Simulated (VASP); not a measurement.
Runs of VASP 6.6.1 on Rh. The structure is that of space group Fm-3m (No. 225), or close to it. The cells are those of the table. 

| task | cell | k mesh | gap on the mesh (eV) | pressure (GPa) | relaxed volume (Å³/atom) |
| --- | --- | --- | --- | --- | --- |
| single point | a = 2.711 Å, angles 60.0°, 1 atom | 8 × 8 × 8 | none | 0.1 | - |
| single point | a = 2.708 Å, angles 60.0°, 1 atom | 16 × 16 × 16 | none | 0.1 | - |
| relaxation of cell and atoms | relaxed from a = 2.711 Å, angles 60.0°, 1 atom | 16 × 16 × 16 | none | 0.0 | 14.05 |
| single point | a = 2.856 Å, angles 60.0°, 1 atom | 8 × 8 × 8 | none | (a) | - |
| relaxation of cell and atoms | relaxed from a = 2.856 Å, angles 60.0°, 1 atom | 8 × 8 × 8 | none | 0.0 | 14.09 |

Alike in all rows: level PBE; potentials or basis VASP PAW PBE potentials, release 64 (Rh_pv); no spin polarisation; cutoff (eV) 500; smearing gaussian 0.1 eV.

Estimate the missing entries.

(a) -26.3.

Caveats: the cell stands under tension (at least some runs).

A k mesh can miss the band edges, and the runs leave out spin-orbit coupling on Rh.

A gap of «none» marks levels without a gap at the run's occupations.

Wall time of the runs: PBE single point (3 runs), 4.7 to 19 s each; PBE cell relaxation (2 runs), 26 to 35 s each. They ran on one MPI rank of AMD EPYC 7R43 (Zen 3). Launch command: `mpirun -np 1 vasp_std > vasp.out`. The times give a sense of scale, and aren't a controlled comparison. The hosts were shared with other jobs.
